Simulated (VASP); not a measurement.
Input of a VASP 6.6.1 run:

INCAR

```
  ALGO = Fast
  EDIFF = 1E-6
  ENCUT = 520
  GGA = PS
  ISIF = 2
  ISMEAR = 0
  LASPH = T
  LCHARG = T
  LELF = T
  LREAL = F
  LVHAR = T
  LWAVE = F
  NBANDS = 30
  NELM = 100
  PREC = Accurate
  SIGMA = 0.05
```

File KPOINTS:

```
k-points
0
Gamma
  10 10 10
```

File POSCAR:

```
In3Sb
1.0
    4.8369620000      0.0000000000      0.0000000000
    0.0000000000      4.8369620000      0.0000000000
    0.0000000000      0.0000000000      4.8369620000
In Sb
3 1
Direct
    0.5000000000      0.5000000000      0.0000000000
    0.5000000000      0.0000000000      0.5000000000
    0.0000000000      0.5000000000      0.5000000000
    0.0000000000      0.0000000000      0.0000000000
```

Potentials or basis: VASP PAW PBE potentials, release 64 (In_d, Sb).

Command:

```sh
$ cat potpaw_PBE.64/In_d/POTCAR potpaw_PBE.64/Sb/POTCAR > POTCAR
$ mpirun -np 1 vasp_std > vasp.out
```

Task: Predict the pressure.

Result: -2.7 GPa.

Task: Predict the band gap on the k mesh.

Result: Zero (bands 22 and 23 overlap by 3.54 eV).

Caveat: the PAW data sets were made with another functional, which shifts forces and pressure a little; spin-orbit coupling is left out, which moves the levels of the heavy elements.

Run time: the PBEsol single point behind this (4 atoms in its input) needed 63 s on one MPI rank of Intel Xeon 6975P-C (Granite Rapids). The host was shared with other jobs, which can slow a run.
